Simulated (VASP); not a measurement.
# NbSi (Fm-3m) in VASP: single point with r2SCAN

Aim: the single point of NbSi with r2SCAN.

All numbers are computed with VASP 6.6.1; they aren't measurements. Logs are shortened: lines on timing, memory, paths and dates and some standing lists are left out, and cuts for length are marked.

### Step 1. The cell of the first run

It takes space group Fm-3m (No. 225, cubic). Conventional cell: a = 4.730 Å, b = 4.730 Å, c = 4.730 Å, α = 90.00°, β = 90.00°, γ = 90.00°. Si (site symmetry m-3m) has 6 Nb at 2.37 Å within 3.1 Å. Within 3.1 Å of Nb (site symmetry m-3m) lie 6 Si at 2.37 Å.

### Step 2. Single point, r2SCAN

POSCAR reads:

```
NbSi
1.0
    0.0000000000      2.3650700300      2.3650700300
    2.3650700300      0.0000000000      2.3650700300
    2.3650700300      2.3650700300      0.0000000000
Si Nb
1 1
Direct
    0.0000000000      0.0000000000      0.0000000000
    0.5000000000      0.5000000000      0.5000000000
```

INCAR.step1 reads:

```
SYSTEM = NbSi
PREC = Accurate ; ENCUT = 550
ISMEAR = -1 ; SIGMA = 0.1
LREAL = .FALSE. ; LASPH = .TRUE.
NELM = 120 ; NBANDS = 16
GGA = PE ; ALGO = Normal
EDIFF = 1E-5 ; LWAVE = .TRUE.
LCHARG = .FALSE. ; GGA_COMPAT = .FALSE.
```

INCAR.step2 reads:

```
SYSTEM = NbSi
PREC = Accurate ; ENCUT = 550
EDIFF = 1E-6 ; ISMEAR = -1
SIGMA = 0.1 ; LREAL = .FALSE.
LASPH = .TRUE. ; NELM = 120
ALGO = Normal ; ISIF = 2
LWAVE = .FALSE. ; LCHARG = .FALSE.
METAGGA = R2SCAN ; LMIXTAU = .TRUE.
NBANDS = 16 ; ISTART = 1
GGA_COMPAT = .FALSE.
```

KPOINTS reads:

```
Automatic mesh
0
G
  12 12 12
  0 0 0
```

Potentials or basis: VASP PAW PBE potentials, release 64 (Si, Nb_sv).

Run with:

```
$ cat potpaw_PBE.64/Si/POTCAR potpaw_PBE.64/Nb_sv/POTCAR > POTCAR
$ cp INCAR.step1 INCAR
$ mpirun -np 1 vasp_std > vasp.out
$ cp INCAR.step2 INCAR
$ mpirun -np 1 vasp_std > vasp.out
```

OUTCAR:

```text
SYSTEM = NbSi
   PREC = Accurate
   ENCUT = 550
   EDIFF = 1E-6
   ISMEAR = -1
   LREAL = .FALSE.
   LASPH = .TRUE.
   NELM = 120
   ISIF = 2
   METAGGA = R2SCAN
   ISTART = 1

 ion  position               nearest neighbor table
   1  0.000  0.000  0.000-   2 2.37   2 2.37   2 2.37   2 2.37   2 2.37   2 2.37
   2  0.500  0.500  0.500-   1 2.37   1 2.37   1 2.37   1 2.37   1 2.37   1 2.37

  LATTYP: Found a face centered cubic cell.
 ALAT       =     4.7301400600

  Lattice vectors:

 A1 = (   0.0000000000,   2.3650700300,   2.3650700300)
 A2 = (   2.3650700300,   0.0000000000,   2.3650700300)
 A3 = (   2.3650700300,   2.3650700300,   0.0000000000)

Analysis of symmetry for initial positions (statically):
=====================================================================
 Subroutine PRICEL returns:
 Original cell was already a primitive cell.

 Routine SETGRP: Setting up the symmetry group for a
 face centered cubic supercell.

 Subroutine GETGRP returns: Found 48 space group operations
 (whereof 48 operations were pure point group operations)
 out of a pool of 48 trial point group operations.

The static configuration has the point symmetry O_h .

Analysis of symmetry for dynamics (positions and initial velocities):
=====================================================================
 Subroutine PRICEL returns:
 Original cell was already a primitive cell.

 Routine SETGRP: Setting up the symmetry group for a
 face centered cubic supercell.

 Subroutine GETGRP returns: Found 48 space group operations
 (whereof 48 operations were pure point group operations)
 out of a pool of 48 trial point group operations.

The dynamic configuration has the point symmetry O_h .

 Subroutine INISYM returns: Found 48 space group operations
 (whereof 48 operations are pure point group operations),
 and found     1 'primitive' translations

----------------------------------------------------------------------------------------

                                     Primitive cell

  volume of cell :      26.4583

  direct lattice vectors                    reciprocal lattice vectors
     0.000000000  2.365070030  2.365070030    -0.211410230  0.211410230  0.211410230
     2.365070030  0.000000000  2.365070030     0.211410230 -0.211410230  0.211410230
     2.365070030  2.365070030  0.000000000     0.211410230  0.211410230 -0.211410230

  length of vectors
     3.344714112  3.344714112  3.344714112     0.366173260  0.366173260  0.366173260

  position of ions in fractional coordinates (direct lattice)
     0.000000000  0.000000000  0.000000000
     0.500000000  0.500000000  0.500000000

  ion indices of the primitive-cell ions
   primitive index   ion index
                 1           1
                 2           2

----------------------------------------------------------------------------------------

 KPOINTS: Automatic mesh

Automatic generation of k-mesh.
 Grid dimensions read from file:
 generate k-points for:   12   12   12

 Generating k-lattice:

  Cartesian coordinates                     Fractional coordinates (reciprocal lattice)
    -0.017617519  0.017617519  0.017617519     0.083333333  0.000000000  0.000000000
     0.017617519 -0.017617519  0.017617519     0.000000000  0.083333333  0.000000000
     0.017617519  0.017617519 -0.017617519     0.000000000  0.000000000  0.083333333

  Length of vectors
     0.030514438  0.030514438  0.030514438

  Shift w.r.t. Gamma in fractional coordinates (k-lattice)
     0.000000000  0.000000000  0.000000000

 Subroutine IBZKPT returns following result:
 ===========================================

 Found     72 irreducible k-points:

 Following reciprocal coordinates:
            Coordinates               Weight
  0.000000  0.000000  0.000000      1.000000
  0.083333  0.000000  0.000000      8.000000
  0.166667  0.000000  0.000000      8.000000
  0.250000  0.000000  0.000000      8.000000
  0.333333  0.000000  0.000000      8.000000
  0.416667  0.000000  0.000000      8.000000
[... 16 lines left out ...]
  0.500000  0.166667  0.000000     24.000000
 -0.416667  0.166667  0.000000     24.000000
 [... further k-points ...]
   k-points           NKPTS =     72   k-points in BZ     NKDIM =     72   number of bands    NBANDS=     16
   number of dos      NEDOS =    301   number of ions     NIONS =      2
   total plane-waves  NPLWV =  21952
   dimension x,y,z NGX =    28 NGY =   28 NGZ =   28
   dimension x,y,z NGXF=    56 NGYF=   56 NGZF=   56
   ions per type =               1   1
   NGX,Y,Z   is equivalent  to a cutoff of  13.92, 13.92, 13.92 a.u.
   NGXF,Y,Z  is equivalent  to a cutoff of  27.83, 27.83, 27.83 a.u.
 SYSTEM =  NbSi
   PREC   = accura    normal or accurate (medium, high low for compatibility)
   ISTART =      1    job   : 0-new  1-cont  2-samecut
   ICHARG =      0    charge: 1-file 2-atom 10-const
   ISPIN  =      1    spin polarized calculation?
   LNONCOLLINEAR =      F non collinear calculations
   LSORBIT =      F    spin-orbit coupling
   LASPH  =      T    aspherical Exc in radial PAW
   ENCUT  =  550.0 eV  40.42 Ry    6.36 a.u.   6.40  6.40  6.40*2*pi/ulx,y,z
   NELM   =    120;   NELMIN=  2; NELMDL=  0     # of ELM steps
   EDIFF  = 0.1E-05   stopping-criterion for ELM
   LREAL  =      F    real-space projection
   EDIFFG = 0.1E-04   stopping-criterion for IOM
   NSW    =      0    number of steps for IOM
   IBRION =     -1    ionic relax: 0-MD 1-quasi-New 2-CG
   NFREE  =      0    steps in history (QN), initial steepest desc. (CG)
   ISIF   =      2    stress and relaxation
   ISYM   =      2    0-nonsym 1-usesym 2-fastsym
   POTIM  = 0.5000    time-step for ionic-motion
   TEBEG  =    0.0;   TEEND  =   0.0 temperature during run
   PSTRESS=    0.0 pullay stress
   NELECT =      17.0000    total number of electrons
   NUPDOWN=      -1.0000    fix difference up-down
   EMIN   =  10.00;   EMAX   =-10.00  energy-range for DOS
   EFERMI =   0.00;   METHOD = LEGACY
   ISMEAR =    -1;   SIGMA  =   0.10  broadening in eV -4-tet -1-fermi 0-gaus
   EFERMI_NEDOS =   21; number of points for ismear=-14 and -15
   IALGO  =     38    algorithm
   IMIX   =      4    mixing-type and parameters
     AMIX     =   0.40;   BMIX     =  1.00
     AMIX_MAG =   1.60;   BMIX_MAG =  1.00
  volume/ion in A,a.u.               =      13.23        89.27
  Fermi-wavevector in a.u.,A,eV,Ry     =   1.412658  2.669537 27.151835  1.995604
  Thomas-Fermi vector in A             =   2.534384
   LORBIT       =      0    0 simple, 1 ext, 2 COOP (PROOUT), +10 PAW based schemes
   METAGGA = R2SCAN    functional components
   LHFCALC =     F    Hartree Fock is set to
   AEXX    =    0.0000 exact exchange contribution
   IVDW    =     0    specifies the selected vdW correction
   LEPSILON=     F    determine dielectric tensor
   LRPA    =     F    only Hartree local field effects (RPA)
 non-spin polarized calculation
  energy-cutoff  :      550.00
  volume of cell :       26.46
 maximum number of plane-waves:       789
 NGX is ok and might be reduce to    28

 number of electron      17.0000000 magnetization

 Free energy of the ion-electron system (eV)
  ---------------------------------------------------
  ext. energy  EPLUGINS =         0.00000000
  ---------------------------------------------------
  free energy    TOTEN  =       -32.93873708 eV

  energy without entropy =      -32.90872716  energy(sigma->0) =      -32.92373212

 E-fermi :  14.0551     XC(G=0): -13.8223

 val. band max:       13.9553885725   @ k =  -0.4167   0.4167   0.0000
 cond. band min:      14.0707128318   @ k =   0.5000   0.3333   0.0833
 fundamental gap:      0.1153242593
 Fermi energy:        14.0551240777

 k-point     1 :       0.0000    0.0000    0.0000
  band No.  band energies     occupation
      1     -42.6679      2.00000
      2     -18.0042      2.00000
      3     -18.0042      2.00000
      4     -18.0042      2.00000
      5       1.3234      2.00000
      6      11.9377      2.00000
[... 8 lines left out ...]
     15      28.1974      0.00000
     16      30.7326      0.00000

 k-point     2 :       0.0833    0.0000    0.0000
  band No.  band energies     occupation
      1     -42.6633      2.00000
      2     -18.0489      2.00000
      3     -18.0094      2.00000
      4     -18.0094      2.00000
      5       1.5153      2.00000
      6      11.6337      2.00000
[... 8 lines left out ...]
     15      28.5013      0.00000
     16      30.0214      0.00000

 k-point     3 :       0.1667    0.0000    0.0000
  band No.  band energies     occupation
      1     -42.6507      2.00000
      2     -18.1693      2.00000
      3     -18.0235      2.00000
      4     -18.0235      2.00000
      5       2.0690      2.00000
      6      10.8616      2.00000
[... 8 lines left out ...]
     15      27.6824      0.00000
     16      28.8002      0.00000

 k-point     4 :       0.2500    0.0000    0.0000
  band No.  band energies     occupation
      1     -42.6334      2.00000
      2     -18.3296      2.00000
      3     -18.0426      2.00000
      4     -18.0426      2.00000
      5       2.9230      2.00000
      6       9.8525      2.00000
[... 8 lines left out ...]
     15      26.8305      0.00000
     16      26.8305      0.00000

 k-point     5 :       0.3333    0.0000    0.0000
  band No.  band energies     occupation
      1     -42.6161      2.00000
      2     -18.4855      2.00000
      3     -18.0616      2.00000
      4     -18.0616      2.00000
      5       3.9895      2.00000
      6       8.7440      2.00000
[... 8 lines left out ...]
     15      25.0493      0.00000
     16      25.0493      0.00000

 k-point     6 :       0.4167    0.0000    0.0000
  band No.  band energies     occupation
      1     -42.6033      2.00000
      2     -18.5972      2.00000
      3     -18.0755      2.00000
      4     -18.0755      2.00000
      5       5.1717      2.00000
      6       7.5858      2.00000
[... 8 lines left out ...]
     15      25.5595      0.00000
     16      25.5595      0.00000

 k-point     7 :       0.5000    0.0000    0.0000
  band No.  band energies     occupation
      1     -42.5987      2.00000
      2     -18.6375      2.00000
      3     -18.0805      2.00000
      4     -18.0805      2.00000
      5       6.3348      2.00000
      6       6.4415      2.00000
[... 8 lines left out ...]
     15      26.6777      0.00000
     16      26.6777      0.00000

 k-point     8 :       0.0833    0.0833    0.0000
  band No.  band energies     occupation
      1     -42.6617      2.00000
      2     -18.0478      2.00000
      3     -18.0190      2.00000
      4     -18.0190      2.00000
      5       1.5765      2.00000
      6      11.6662      2.00000
[... 8 lines left out ...]
     15      28.7286      0.00000
     16      29.6380      0.00000

 k-point     9 :       0.1667    0.0833    0.0000
  band No.  band energies     occupation
      1     -42.6518      2.00000
      2     -18.1368      2.00000
      3     -18.0368      2.00000
      4     -18.0285      2.00000
      5       2.0008      2.00000
      6      11.0177      2.00000
[... 8 lines left out ...]
     15      27.8515      0.00000
     16      28.4358      0.00000
[... 172 lines left out ...]
 k-point    19 :       0.1667    0.1667    0.0000
  band No.  band energies     occupation
      1     -42.6451      2.00000
      2     -18.1615      2.00000
      3     -18.0591      2.00000
      4     -18.0591      2.00000
      5       2.2679      2.00000
      6      10.4201      2.00000
[... 8 lines left out ...]
     15      27.7623      0.00000
     16      27.7623      0.00000

 k-point    20 :       0.2500    0.1667    0.0000
  band No.  band energies     occupation
      1     -42.6322      2.00000
      2     -18.2624      2.00000
      3     -18.0841      2.00000
      4     -18.0796      2.00000
      5       2.8320      2.00000
      6       9.6957      2.00000
[... 8 lines left out ...]
     15      26.3410      0.00000
     16      26.7371      0.00000

 k-point    21 :       0.3333    0.1667    0.0000
  band No.  band energies     occupation
      1     -42.6166      2.00000
      2     -18.3897      2.00000
      3     -18.1056      2.00000
      4     -18.1052      2.00000
      5       3.6208      2.00000
      6       8.9683      2.00000
[... 8 lines left out ...]
     15      25.6879      0.00000
     16      25.8911      0.00000

 k-point    22 :       0.4167    0.1667    0.0000
  band No.  band energies     occupation
      1     -42.6024      2.00000
      2     -18.5009      2.00000
      3     -18.1386      2.00000
      4     -18.1169      2.00000
      5       4.5353      2.00000
      6       8.1934      2.00000
[... 8 lines left out ...]
     15      25.3316      0.00000
     16      25.4296      0.00000

 k-point    23 :       0.5000    0.1667    0.0000
  band No.  band energies     occupation
      1     -42.5935      2.00000
      2     -18.5672      2.00000
      3     -18.1701      2.00000
      4     -18.1160      2.00000
      5       5.4422      2.00000
      6       7.4003      2.00000
[... 8 lines left out ...]
     15      25.9512      0.00000
     16      26.9856      0.00000

 k-point    24 :      -0.4167    0.1667    0.0000
  band No.  band energies     occupation
      1     -42.5924      2.00000
      2     -18.5738      2.00000
      3     -18.1904      2.00000
      4     -18.1028      2.00000
      5       5.8226      2.00000
      6       7.0584      2.00000
[... 8 lines left out ...]
     15      25.7608      0.00000
     16      26.8789      0.00000

 [... further k-points ...]

------------------------ aborting loop because EDIFF is reached ----------------------------------------

  FORCE on cell =-STRESS in cart. coord.  units (eV):
  Direction    XX          YY          ZZ          XY          YZ          ZX
  --------------------------------------------------------------------------------------
  -------------------------------------------------------------------------------------
  Total       10.1636134     10.1636134     10.1636134      0.0000000      0.0000000      0.0000000
  in kB      615.4555762    615.4555762    615.4555762      0.0000000      0.0000000      0.0000000
  external PRESSURE =     615.4555762 kB  Pullay stress =       0.0000000 kB

 VOLUME and BASIS-vectors are now :
 -----------------------------------------------------------------------------
  energy-cutoff  :      550.00
  volume of cell :       26.46
      direct lattice vectors                 reciprocal lattice vectors
     0.000000000  2.365070030  2.365070030    -0.211410230  0.211410230  0.211410230
     2.365070030  0.000000000  2.365070030     0.211410230 -0.211410230  0.211410230
     2.365070030  2.365070030  0.000000000     0.211410230  0.211410230 -0.211410230

 POSITION                                       TOTAL-FORCE (eV/Angst)
 -----------------------------------------------------------------------------------
      0.00000      0.00000      0.00000         0.000000      0.000000     -0.000000
      2.36507      2.36507      2.36507         0.000000      0.000000      0.000000
 -----------------------------------------------------------------------------------
    total drift:                                0.000000      0.000000      0.000000

  FREE ENERGIE OF THE ION-ELECTRON SYSTEM (eV)
  ---------------------------------------------------
  free  energy   TOTEN  =       -32.9387370752 eV

  energy  without entropy=      -32.9087271623  energy(sigma->0) =      -32.92373212
```

Run time: 2.1 min. Hardware: 1 thread of Intel Xeon 8481C, shared host; peak memory 0.19 GiB.

What came out:

```
Free energy            : -32.9387 eV
Pressure               : 61.5 GPa
Band gap on the k mesh : zero (an odd number of electrons rules out a gap without spin polarisation)
```

Caveat: the cell stands under pressure; the PAW data sets were made with another functional, which shifts forces and pressure a little; an odd number of electrons without spin polarisation forces a metal; a magnetic or distorted state may lie lower.

The gap in the log of VASP goes by the Fermi energy; the results here count the filled bands.